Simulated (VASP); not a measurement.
# Si (P1) in VASP: single point with PBE

Aim: the single point of Si with PBE.

Program: VASP 6.6.1. These are calculated values, not measurements. Logs are shortened: lines on timing, memory, paths and dates and some standing lists are left out, and cuts for length are marked.

### Step 1. The cell of the first run

The typed cell holds 32 atoms: a = 10.862 Å, b = 10.862 Å, c = 5.431 Å, α = 90.00°, β = 90.00°, γ = 90.00°.

### Step 2. Single point, PBE

The input, INCAR:

```
SYSTEM = Si
PREC = Accurate
ENCUT = 500
EDIFF = 1E-6
ISMEAR = 0
SIGMA = 0.01
LREAL = Auto
LASPH = .TRUE.
NELM = 120
ALGO = Normal
ISIF = 2
LWAVE = .FALSE.
LCHARG = .TRUE.
GGA = PE
LELF = .TRUE.
LVHAR = .TRUE.
NBANDS = 86
ISYM = 0
GGA_COMPAT = .FALSE.
```

The input, KPOINTS:

```
Automatic mesh
0
Gamma
  1 1 1
  0.5 0.5 0.5
```

The input, POSCAR:

```
Si
1.0
   10.8620000000      0.0000000000      0.0000000000
    0.0000000000     10.8620000000      0.0000000000
    0.0000000000      0.0000000000      5.4310000000
Si
32
Direct
    0.0036825600      0.0022095400      0.0033143100
    0.1250000000      0.1250000000      0.2500000000
    0.0000000000      0.2500000000      0.5000000000
    0.1250000000      0.3750000000      0.7500000000
    0.2500000000      0.0000000000      0.5000000000
    0.3750000000      0.1250000000      0.7500000000
    0.2500000000      0.2500000000      0.0000000000
    0.3750000000      0.3750000000      0.2500000000
    0.0000000000      0.5000000000      0.0000000000
    0.1250000000      0.6250000000      0.2500000000
    0.0000000000      0.7500000000      0.5000000000
    0.1250000000      0.8750000000      0.7500000000
    0.2500000000      0.5000000000      0.5000000000
    0.3750000000      0.6250000000      0.7500000000
    0.2500000000      0.7500000000      0.0000000000
    0.3750000000      0.8750000000      0.2500000000
    0.5000000000      0.0000000000      0.0000000000
    0.6250000000      0.1250000000      0.2500000000
    0.5000000000      0.2500000000      0.5000000000
    0.6250000000      0.3750000000      0.7500000000
    0.7500000000      0.0000000000      0.5000000000
    0.8750000000      0.1250000000      0.7500000000
    0.7500000000      0.2500000000      0.0000000000
    0.8750000000      0.3750000000      0.2500000000
    0.5000000000      0.5000000000      0.0000000000
    0.6250000000      0.6250000000      0.2500000000
    0.5000000000      0.7500000000      0.5000000000
    0.6250000000      0.8750000000      0.7500000000
    0.7500000000      0.5000000000      0.5000000000
    0.8750000000      0.6250000000      0.7500000000
    0.7500000000      0.7500000000      0.0000000000
    0.8750000000      0.8750000000      0.2500000000
```

Potentials or basis: VASP PAW PBE potentials, release 64 (Si).

Launch:

```sh
cat potpaw_PBE.64/Si/POTCAR > POTCAR
mpirun -np 1 vasp_std > vasp.out
```

OUTCAR:

```text
SYSTEM = Si
   PREC = Accurate
   ENCUT = 500
   EDIFF = 1E-6
   ISMEAR = 0
   LREAL = Auto
   LASPH = .TRUE.
   NELM = 120
   ISIF = 2
   GGA = PE
   ISYM = 0

 ion  position               nearest neighbor table
   1  0.004  0.002  0.003-   2 2.30  12 2.35  22 2.37  32 2.38
   2  0.125  0.125  0.250-   1 2.30   3 2.35   5 2.35   7 2.35
   3  0.000  0.250  0.500-   2 2.35   4 2.35  22 2.35  24 2.35
   4  0.125  0.375  0.750-   3 2.35   7 2.35   9 2.35  13 2.35
   5  0.250  0.000  0.500-   2 2.35   6 2.35  12 2.35  16 2.35
   6  0.375  0.125  0.750-   5 2.35   7 2.35  17 2.35  19 2.35
[... 24 lines left out ...]
  31  0.750  0.750  0.000-  26 2.35  28 2.35  30 2.35  32 2.35
  32  0.875  0.875  0.250-  11 2.35  21 2.35  31 2.35   1 2.38

IMPORTANT INFORMATION: All symmetrisations will be switched off!
NOSYMM: (Re-)initialisation of all symmetry stuff for point group C_1.

----------------------------------------------------------------------------------------

                                     Primitive cell

  volume of cell :     640.7659

  direct lattice vectors                    reciprocal lattice vectors
    10.862000000  0.000000000  0.000000000     0.092064077  0.000000000  0.000000000
     0.000000000 10.862000000  0.000000000     0.000000000  0.092064077  0.000000000
     0.000000000  0.000000000  5.431000000     0.000000000  0.000000000  0.184128153

  length of vectors
    10.862000000 10.862000000  5.431000000     0.092064077  0.092064077  0.184128153

  position of ions in fractional coordinates (direct lattice)
     0.003682560  0.002209540  0.003314310
     0.125000000  0.125000000  0.250000000
     0.000000000  0.250000000  0.500000000
     0.125000000  0.375000000  0.750000000
     0.250000000  0.000000000  0.500000000
     0.375000000  0.125000000  0.750000000
[... 24 lines left out ...]
     0.750000000  0.750000000  0.000000000
     0.875000000  0.875000000  0.250000000

  ion indices of the primitive-cell ions
   primitive index   ion index
                 1           1
                 2           2
                 3           3
                 4           4
                 5           5
                 6           6
[... 24 lines left out ...]
                31          31
                32          32

----------------------------------------------------------------------------------------

 KPOINTS: Automatic mesh

Automatic generation of k-mesh.
 Grid dimensions read from file:
 generate k-points for:    1    1    1

 Generating k-lattice:

  Cartesian coordinates                     Fractional coordinates (reciprocal lattice)
     0.092064077  0.000000000  0.000000000     1.000000000  0.000000000  0.000000000
     0.000000000  0.092064077  0.000000000     0.000000000  1.000000000  0.000000000
     0.000000000  0.000000000  0.184128153     0.000000000  0.000000000  1.000000000

  Length of vectors
     0.092064077  0.092064077  0.184128153

  Shift w.r.t. Gamma in fractional coordinates (k-lattice)
     0.500000000  0.500000000  0.500000000

 Subroutine IBZKPT returns following result:
 ===========================================

 Found      1 irreducible k-points:

 Following reciprocal coordinates:
            Coordinates               Weight
  0.500000  0.500000  0.500000      1.000000
   k-points           NKPTS =      1   k-points in BZ     NKDIM =      1   number of bands    NBANDS=     86
   number of dos      NEDOS =    301   number of ions     NIONS =     32
   total plane-waves  NPLWV = 256000
   dimension x,y,z NGX =    80 NGY =   80 NGZ =   40
   dimension x,y,z NGXF=   160 NGYF=  160 NGZF=   80
   ions per type =              32
   NGX,Y,Z   is equivalent  to a cutoff of  12.24, 12.24, 12.24 a.u.
   NGXF,Y,Z  is equivalent  to a cutoff of  24.49, 24.49, 24.49 a.u.
 SYSTEM =  Si
   PREC   = accura    normal or accurate (medium, high low for compatibility)
   ISTART =      0    job   : 0-new  1-cont  2-samecut
   ICHARG =      2    charge: 1-file 2-atom 10-const
   ISPIN  =      1    spin polarized calculation?
   LNONCOLLINEAR =      F non collinear calculations
   LSORBIT =      F    spin-orbit coupling
   LASPH  =      T    aspherical Exc in radial PAW
   ENCUT  =  500.0 eV  36.75 Ry    6.06 a.u.  19.80 19.80  9.90*2*pi/ulx,y,z
   NELM   =    120;   NELMIN=  2; NELMDL= -5     # of ELM steps
   EDIFF  = 0.1E-05   stopping-criterion for ELM
   LREAL  =      T    real-space projection
   EDIFFG = 0.1E-04   stopping-criterion for IOM
   NSW    =      0    number of steps for IOM
   IBRION =     -1    ionic relax: 0-MD 1-quasi-New 2-CG
   NFREE  =      0    steps in history (QN), initial steepest desc. (CG)
   ISIF   =      2    stress and relaxation
   ISYM   =      0    0-nonsym 1-usesym 2-fastsym
   POTIM  = 0.5000    time-step for ionic-motion
   TEBEG  =    0.0;   TEEND  =   0.0 temperature during run
   PSTRESS=    0.0 pullay stress
   NELECT =     128.0000    total number of electrons
   NUPDOWN=      -1.0000    fix difference up-down
   EMIN   =  10.00;   EMAX   =-10.00  energy-range for DOS
   EFERMI =   0.00;   METHOD = LEGACY
   ISMEAR =     0;   SIGMA  =   0.01  broadening in eV -4-tet -1-fermi 0-gaus
   EFERMI_NEDOS =   21; number of points for ismear=-14 and -15
   IALGO  =     38    algorithm
   IMIX   =      4    mixing-type and parameters
     AMIX     =   0.40;   BMIX     =  1.00
     AMIX_MAG =   1.60;   BMIX_MAG =  1.00
  volume/ion in A,a.u.               =      20.02       135.13
  Fermi-wavevector in a.u.,A,eV,Ry     =   0.956999  1.808467 12.460868  0.915848
  Thomas-Fermi vector in A             =   2.085978
   LORBIT       =      0    0 simple, 1 ext, 2 COOP (PROOUT), +10 PAW based schemes
   GGA     = PE    functional components
   LHFCALC =     F    Hartree Fock is set to
   AEXX    =    0.0000 exact exchange contribution
   IVDW    =     0    specifies the selected vdW correction
   LEPSILON=     F    determine dielectric tensor
   LRPA    =     F    only Hartree local field effects (RPA)
 non-spin polarized calculation
 Gauss-broadening in eV      SIGMA  =   0.01
  energy-cutoff  :      500.00
  volume of cell :      640.77
 maximum number of plane-waves:     16304
 NGX is ok and might be reduce to    80

 number of electron     128.0000016 magnetization

 Free energy of the ion-electron system (eV)
  ---------------------------------------------------
  ext. energy  EPLUGINS =         0.00000000
  ---------------------------------------------------
  free energy    TOTEN  =      -174.83517861 eV

  energy without entropy =     -174.83517861  energy(sigma->0) =     -174.83517861

 E-fermi :   4.3207     XC(G=0):  -9.4222

 val. band max:        4.2439321865   @ k =   0.5000   0.5000   0.5000
 cond. band min:       8.0402124005   @ k =   0.5000   0.5000   0.5000
 fundamental gap:      3.7962802140
 Fermi energy:         4.3207436722

 k-point     1 :       0.5000    0.5000    0.5000
  band No.  band energies     occupation
      1      -4.6200      2.00000
      2      -4.5954      2.00000
      3      -4.5937      2.00000
      4      -4.5927      2.00000
      5      -4.5924      2.00000
      6      -4.5909      2.00000
[... 68 lines left out ...]
     75       8.8771      0.00000
     76       8.8788      0.00000
 [bands above 76 left out]

------------------------ aborting loop because EDIFF is reached ----------------------------------------

  FORCE on cell =-STRESS in cart. coord.  units (eV):
  Direction    XX          YY          ZZ          XY          YZ          ZX
  --------------------------------------------------------------------------------------
  -------------------------------------------------------------------------------------
  Total       25.1408421     25.1545101    -29.6068812      0.2123750      0.3988879      0.2501890
  in kB       62.8624065     62.8965822    -74.0293343      0.5310245      0.9973831      0.6255750
  external PRESSURE =      17.2432182 kB  Pullay stress =       0.0000000 kB

 VOLUME and BASIS-vectors are now :
 -----------------------------------------------------------------------------
  energy-cutoff  :      500.00
  volume of cell :      640.77
      direct lattice vectors                 reciprocal lattice vectors
    10.862000000  0.000000000  0.000000000     0.092064077  0.000000000  0.000000000
     0.000000000 10.862000000  0.000000000     0.000000000  0.092064077  0.000000000
     0.000000000  0.000000000  5.431000000     0.000000000  0.000000000  0.184128153

 POSITION                                       TOTAL-FORCE (eV/Angst)
 -----------------------------------------------------------------------------------
      0.04000      0.02400      0.01800        -0.575137     -0.362685     -0.261638
      1.35775      1.35775      1.35775         0.249478      0.242951      0.222475
      0.00000      2.71550      2.71550        -0.031764      0.017822     -0.000436
      1.35775      4.07325      4.07325         0.004886      0.000648     -0.000657
      2.71550      0.00000      2.71550         0.030128     -0.017948      0.002241
      4.07325      1.35775      4.07325         0.002491      0.001716      0.000486
[... 24 lines left out ...]
      8.14650      8.14650      0.00000         0.013008      0.011606     -0.012931
      9.50425      9.50425      1.35775         0.145438      0.135432     -0.081913
 -----------------------------------------------------------------------------------
    total drift:                               -0.000516     -0.002023     -0.001175

  FREE ENERGIE OF THE ION-ELECTRON SYSTEM (eV)
  ---------------------------------------------------
  free  energy   TOTEN  =      -174.8351786145 eV

  energy  without entropy=     -174.8351786145  energy(sigma->0) =     -174.83517861
```

Run time: 78 s. Hardware: 1 thread of Intel Xeon 8481C, shared host; peak memory 0.5 GiB.

What came out:

```
Free energy            : -174.8352 eV
Pressure               : 1.7 GPa
Largest force          : 0.729 eV/Å
Band gap on the k mesh : 3.80 eV
```

Forces on the atoms (eV/Å):
```
Si  -0.575 -0.363 -0.262
Si   0.249  0.243  0.222
Si  -0.032  0.018  0.000
Si   0.005  0.001 -0.001
Si   0.030 -0.018  0.002
Si   0.002  0.002  0.000
Si   0.010  0.009  0.000
Si   0.000  0.000  0.001
Si  -0.010 -0.001  0.000
Si   0.008  0.004  0.002
Si  -0.037  0.018  0.012
Si   0.022  0.016  0.021
Si   0.002  0.000  0.001
Si   0.001  0.000  0.004
Si   0.007 -0.002 -0.008
Si   0.003  0.005 -0.003
Si  -0.002 -0.006  0.000
Si   0.004  0.006  0.002
Si   0.000  0.001  0.001
Si   0.000  0.001  0.003
Si   0.029 -0.023  0.010
Si   0.105 -0.064  0.090
Si   0.004  0.002 -0.005
Si   0.007  0.003 -0.003
Si   0.001  0.001 -0.006
Si   0.001  0.001  0.005
Si   0.000  0.001  0.001
Si   0.001  0.003 -0.001
Si   0.002  0.000  0.001
Si   0.006 -0.001  0.000
Si   0.013  0.012 -0.013
Si   0.145  0.135 -0.082
```

Caveat: the k points lie up to 1.16 Å⁻¹ apart; a shifted mesh leaves out Γ, where band edges can lie. A k mesh can miss the band edges.
